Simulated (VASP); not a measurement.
Cu, 1 atom in the cell. Symmetry: Fm-3m, No. 225, cubic system. The conventional cell has a = 3.659 Å, b = 3.659 Å, c = 3.659 Å, α = 90.00°, β = 90.00°, γ = 90.00°. Cu (site symmetry m-3m) has 12 Cu at 2.59 Å within 3.4 Å. 

| Property | Result |
| --- | --- |
| Program | VASP 6.6.1 |
| Task | single point |
| Functional | revPBE |
| Potentials or basis | VASP PAW PBE potentials, release 64 (Cu) |
| Cutoff | 600 eV |
| k mesh | 13 × 13 × 13 |
| Occupations | fermi-dirac, width 0.05 eV |
| Spin | no spin polarisation |
| Dipole correction | no |
| Further INCAR settings | ALGO = Normal; EDIFF = 1e-06; NBANDS = 12 |

Potentials or basis: VASP PAW PBE potentials, release 64 (Cu).

Command:

```bash
$ cat potpaw_PBE.64/Cu/POTCAR > POTCAR
$ mpirun -np 1 vasp_std > vasp.out
```

Hardware: 1 thread of Intel Xeon 8259CL, with other jobs on the host.

**Question.** Estimate the wall time of this run.

**Answer.** Run time: 8.5 s on 1 thread of Intel Xeon 8259CL, on a shared host, peak memory 0.15 GiB. Counts: scf iterations 12, k points 84.
